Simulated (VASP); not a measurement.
# Mg3BiSb (P3m1) in VASP: a series of runs, part 2 of 2

VASP 6.6.1.

## (3) Single point, PBE (26.74 Å³/atom)

This run uses another cell than the first one, of 26.74 Å³/atom.

INCAR

```
PREC = Accurate ; ENCUT = 520
EDIFF = 1E-6 ; ISMEAR = -1
SIGMA = 0.02 ; LREAL = F
LASPH = T ; NELM = 100
ALGO = Normal ; ISIF = 2
LWAVE = F ; LCHARG = F
GGA = PE ; NBANDS = 21
```

KPOINTS

```
regular mesh
0
Gamma
  6 6 4
```

POSCAR

```
Mg3BiSb
1.0
    4.6067364144      0.0000000000      0.0000000000
   -2.3033682072      3.9895507634      0.0000000000
    0.0000000000      0.0000000000      7.2753083229
Mg Sb Bi
3 1 1
Direct
    0.0000000000      0.0000000000      0.0056903619
    0.3333333333      0.6666666667      0.3652097294
    0.6666666667      0.3333333333      0.6252014709
    0.6666666667      0.3333333333      0.2248053947
    0.3333333333      0.6666666667      0.7790930431
```

Potentials or basis: VASP PAW PBE potentials, release 64 (Mg, Sb, Bi_d).

Run with:

```bash
cat potpaw_PBE.64/Mg/POTCAR potpaw_PBE.64/Sb/POTCAR potpaw_PBE.64/Bi_d/POTCAR > POTCAR
mpirun -np 1 vasp_std > vasp.out
```

OUTCAR:

```text
PREC = Accurate
   ENCUT = 520
   EDIFF = 1E-6
   ISMEAR = -1
   LREAL = F
   LASPH = T
   NELM = 100
   ISIF = 2
   GGA = PE

 ion  position               nearest neighbor table
   1  0.000  0.000  0.006-   4 3.10   4 3.10   4 3.10   5 3.13   5 3.13   5 3.13
   2  0.333  0.667  0.365-   4 2.85   4 2.85   4 2.85   5 3.01   3 3.26   3 3.26   3 3.26
   3  0.667  0.333  0.625-   5 2.89   5 2.89   5 2.89   4 2.91   2 3.26   2 3.26   2 3.26
   4  0.667  0.333  0.225-   2 2.85   2 2.85   2 2.85   3 2.91   1 3.10   1 3.10   1 3.10
   5  0.333  0.667  0.779-   3 2.89   3 2.89   3 2.89   2 3.01   1 3.13   1 3.13   1 3.13

  LATTYP: Found a hexagonal cell.
 ALAT       =     4.6067364144
 C/A-ratio  =     1.5792760142

  Lattice vectors:

 A1 = (   4.6067364144,   0.0000000000,   0.0000000000)
 A2 = (  -2.3033682072,   3.9895507634,   0.0000000000)
 A3 = (   0.0000000000,   0.0000000000,   7.2753083229)

Analysis of symmetry for initial positions (statically):
=====================================================================
 Subroutine PRICEL returns:
 Original cell was already a primitive cell.

 Routine SETGRP: Setting up the symmetry group for a
 hexagonal supercell.

 Subroutine GETGRP returns: Found  6 space group operations
 (whereof  6 operations were pure point group operations)
 out of a pool of 24 trial point group operations.

The static configuration has the point symmetry C_3v.

Analysis of symmetry for dynamics (positions and initial velocities):
=====================================================================
 Subroutine PRICEL returns:
 Original cell was already a primitive cell.

 Routine SETGRP: Setting up the symmetry group for a
 hexagonal supercell.

 Subroutine GETGRP returns: Found  6 space group operations
 (whereof  6 operations were pure point group operations)
 out of a pool of 24 trial point group operations.

The dynamic configuration has the point symmetry C_3v.

 Subroutine INISYM returns: Found  6 space group operations
 (whereof  6 operations are pure point group operations),
 and found     1 'primitive' translations

----------------------------------------------------------------------------------------

                                     Primitive cell

  volume of cell :     133.7115

  direct lattice vectors                    reciprocal lattice vectors
     4.606736414  0.000000000  0.000000000     0.217073414  0.125327394  0.000000000
    -2.303368207  3.989550763  0.000000000     0.000000000  0.250654788  0.000000000
     0.000000000  0.000000000  7.275308323     0.000000000  0.000000000  0.137451219

  length of vectors
     4.606736414  4.606736414  7.275308323     0.250654788  0.250654788  0.137451219

  position of ions in fractional coordinates (direct lattice)
     0.000000000  0.000000000  0.005690362
     0.333333333  0.666666667  0.365209729
     0.666666667  0.333333333  0.625201471
     0.666666667  0.333333333  0.224805395
     0.333333333  0.666666667  0.779093043

  ion indices of the primitive-cell ions
   primitive index   ion index
                 1           1
                 2           2
                 3           3
                 4           4
                 5           5

[... 25 lines left out ...]

 Following reciprocal coordinates:
            Coordinates               Weight
  0.000000  0.000000  0.000000      1.000000
  0.166667  0.000000  0.000000      6.000000
  0.333333  0.000000  0.000000      6.000000
  0.500000  0.000000  0.000000      3.000000
  0.166667  0.166667  0.000000      6.000000
  0.333333  0.166667  0.000000     12.000000
[... 16 lines left out ...]
  0.333333  0.166667  0.500000     12.000000
  0.333333  0.333333  0.500000      2.000000
   k-points           NKPTS =     24   k-points in BZ     NKDIM =     24   number of bands    NBANDS=     21
   number of dos      NEDOS =    301   number of ions     NIONS =      5
   total plane-waves  NPLWV =  69984
   dimension x,y,z NGX =    36 NGY =   36 NGZ =   54
   dimension x,y,z NGXF=    72 NGYF=   72 NGZF=  108
   ions per type =               3   1   1
   NGX,Y,Z   is equivalent  to a cutoff of  12.99, 12.99, 12.34 a.u.
   NGXF,Y,Z  is equivalent  to a cutoff of  25.98, 25.98, 24.68 a.u.
 SYSTEM =  unknown system
   PREC   = accura    normal or accurate (medium, high low for compatibility)
   ISTART =      0    job   : 0-new  1-cont  2-samecut
   ICHARG =      2    charge: 1-file 2-atom 10-const
   ISPIN  =      1    spin polarized calculation?
   LNONCOLLINEAR =      F non collinear calculations
   LSORBIT =      F    spin-orbit coupling
   LASPH  =      T    aspherical Exc in radial PAW
   ENCUT  =  520.0 eV  38.22 Ry    6.18 a.u.   8.57  8.57 13.53*2*pi/ulx,y,z
   NELM   =    100;   NELMIN=  2; NELMDL= -5     # of ELM steps
   EDIFF  = 0.1E-05   stopping-criterion for ELM
   LREAL  =      F    real-space projection
   EDIFFG = 0.1E-04   stopping-criterion for IOM
   NSW    =      0    number of steps for IOM
   IBRION =     -1    ionic relax: 0-MD 1-quasi-New 2-CG
   NFREE  =      0    steps in history (QN), initial steepest desc. (CG)
   ISIF   =      2    stress and relaxation
   ISYM   =      2    0-nonsym 1-usesym 2-fastsym
   POTIM  = 0.5000    time-step for ionic-motion
   TEBEG  =    0.0;   TEEND  =   0.0 temperature during run
   PSTRESS=    0.0 pullay stress
   NELECT =      26.0000    total number of electrons
   NUPDOWN=      -1.0000    fix difference up-down
   EMIN   =  10.00;   EMAX   =-10.00  energy-range for DOS
   EFERMI =   0.00;   METHOD = LEGACY
   ISMEAR =    -1;   SIGMA  =   0.02  broadening in eV -4-tet -1-fermi 0-gaus
   EFERMI_NEDOS =   21; number of points for ismear=-14 and -15
   IALGO  =     38    algorithm
   IMIX   =      4    mixing-type and parameters
     AMIX     =   0.40;   BMIX     =  1.00
     AMIX_MAG =   1.60;   BMIX_MAG =  1.00
  volume/ion in A,a.u.               =      26.74       180.47
  Fermi-wavevector in a.u.,A,eV,Ry     =   0.948440  1.792291 12.238954  0.899538
  Thomas-Fermi vector in A             =   2.076628
   LORBIT       =      0    0 simple, 1 ext, 2 COOP (PROOUT), +10 PAW based schemes
   GGA     = PE    functional components
   LHFCALC =     F    Hartree Fock is set to
   AEXX    =    0.0000 exact exchange contribution
   IVDW    =     0    specifies the selected vdW correction
   LEPSILON=     F    determine dielectric tensor
   LRPA    =     F    only Hartree local field effects (RPA)
 non-spin polarized calculation
  energy-cutoff  :      520.00
  volume of cell :      133.71
 maximum number of plane-waves:      3623
 NGX is ok and might be reduce to    36

 number of electron      26.0000000 magnetization

 Free energy of the ion-electron system (eV)
  ---------------------------------------------------
  ext. energy  EPLUGINS =         0.00000000
  ---------------------------------------------------
  free energy    TOTEN  =       -13.98115282 eV

  energy without entropy =      -13.98106152  energy(sigma->0) =      -13.98110717

 E-fermi :   4.6872     XC(G=0):  -8.8909

 val. band max:        4.6167900813   @ k =   0.0000   0.0000   0.0000
 cond. band min:       4.7985471056   @ k =   0.5000   0.0000   0.2500
 fundamental gap:      0.1817570243
 Fermi energy:         4.6872069975

 k-point     1 :       0.0000    0.0000    0.0000
  band No.  band energies     occupation
      1     -17.4814      2.00000
      2     -17.4814      2.00000
      3     -17.4701      2.00000
      4     -17.4412      2.00000
      5     -17.4412      2.00000
      6      -6.6018      2.00000
[... 565 lines left out ...]
     20       9.7919      0.00000
     21      10.1786      0.00000

------------------------ aborting loop because EDIFF is reached ----------------------------------------

  FORCE on cell =-STRESS in cart. coord.  units (eV):
  Direction    XX          YY          ZZ          XY          YZ          ZX
  --------------------------------------------------------------------------------------
  -------------------------------------------------------------------------------------
  Total        1.0688469      1.0688469      1.0485802      0.0000000      0.0000000      0.0000000
  in kB       12.8072920     12.8072920     12.5644494      0.0000000      0.0000000      0.0000000
  external PRESSURE =      12.7263445 kB  Pullay stress =       0.0000000 kB

 VOLUME and BASIS-vectors are now :
 -----------------------------------------------------------------------------
  energy-cutoff  :      520.00
  volume of cell :      133.71
      direct lattice vectors                 reciprocal lattice vectors
     4.606736414  0.000000000  0.000000000     0.217073414  0.125327394  0.000000000
    -2.303368207  3.989550763  0.000000000     0.000000000  0.250654788  0.000000000
     0.000000000  0.000000000  7.275308323     0.000000000  0.000000000  0.137451219

 POSITION                                       TOTAL-FORCE (eV/Angst)
 -----------------------------------------------------------------------------------
      0.00000      0.00000      0.04140         0.000000     -0.000000     -0.009232
     -0.00000      2.65970      2.65701        -0.000000     -0.000000      0.023395
      2.30337      1.32985      4.54853         0.000000     -0.000000      0.012291
      2.30337      1.32985      1.63553         0.000000      0.000000     -0.081132
     -0.00000      2.65970      5.66814        -0.000000      0.000000      0.054679
 -----------------------------------------------------------------------------------
    total drift:                                0.000000     -0.000000     -0.001151

  FREE ENERGIE OF THE ION-ELECTRON SYSTEM (eV)
  ---------------------------------------------------
  free  energy   TOTEN  =       -13.9811528200 eV

  energy  without entropy=      -13.9810615213  energy(sigma->0) =      -13.98110717
```

OSZICAR:

```text
N       E                     dE             d eps       ncg     rms          rms(c)
DAV:   1     0.171321311616E+03    0.17132E+03   -0.11233E+04  1008   0.107E+03
DAV:   2     0.176563322708E+00   -0.17114E+03   -0.16622E+03  1058   0.262E+02
DAV:   3    -0.141103888562E+02   -0.14287E+02   -0.13931E+02  1300   0.841E+01
DAV:   4    -0.144941419364E+02   -0.38375E+00   -0.38353E+00  1258   0.153E+01
DAV:   5    -0.145071004612E+02   -0.12959E-01   -0.12958E-01  1468   0.262E+00    0.384E+00
DAV:   6    -0.140816186024E+02    0.42548E+00   -0.51890E-01  1153   0.240E+00    0.217E+00
DAV:   7    -0.139813641210E+02    0.10025E+00   -0.39974E-01  1204   0.252E+00    0.816E-01
DAV:   8    -0.139808903930E+02    0.47373E-03   -0.22450E-02  1171   0.119E+00    0.319E-01
DAV:   9    -0.139811332248E+02   -0.24283E-03   -0.19730E-03  1272   0.296E-01    0.514E-02
DAV:  10    -0.139811280700E+02    0.51548E-05   -0.17631E-04  1183   0.768E-02    0.186E-02
DAV:  11    -0.139811482589E+02   -0.20189E-04   -0.48950E-05  1191   0.343E-02    0.995E-03
DAV:  12    -0.139811520650E+02   -0.38061E-05   -0.77478E-06  1143   0.198E-02    0.774E-03
DAV:  13    -0.139811528200E+02   -0.75500E-06   -0.11834E-06  1004   0.673E-03
   1 F= -.13981153E+02 E0= -.13981107E+02  d E =-.912987E-04
```

Wall time 65 s (1 thread of Oxide Virtual Turin-like, shared host); peak memory 0.25 GiB.

What came out:

```
Free energy            : -13.9812 eV
Pressure               : 1.3 GPa
Largest force          : 0.081 eV/Å
Band gap on the k mesh : 0.18 eV (least direct gap 0.50 eV)
```

Forces in eV/Å, atoms in the order of the input:
```
Mg   0.000  0.000 -0.009
Mg   0.000  0.000  0.023
Mg   0.000  0.000  0.012
Sb   0.000  0.000 -0.081
Bi   0.000  0.000  0.055
```

Levels at points of the mesh, in eV from the valence-band top:
| k point | band 10 | band 11 | band 12 | band 13 | band 14 | band 15 | band 16 | band 17 |
| --- | --- | --- | --- | --- | --- | --- | --- | --- |
| (0.00, 0.00, 0.00) | -1.12 | -0.28 | -0.28 | 0.00 | 0.50 | 1.03 | 3.04 | 3.04 |
| (0.50, 0.00, 0.00) | -3.29 | -2.33 | -2.21 | -0.80 | 0.30 | 1.77 | 2.18 | 2.77 |
| (0.00, 0.00, 0.50) | -0.93 | -0.93 | -0.48 | -0.48 | 1.48 | 1.57 | 2.66 | 2.66 |
| (0.50, 0.00, 0.50) | -1.95 | -1.79 | -1.50 | -1.49 | 0.39 | 1.16 | 1.68 | 2.22 |

Caveat: spin-orbit coupling is left out, which moves the levels of the heavy elements. A k mesh can miss the band edges.
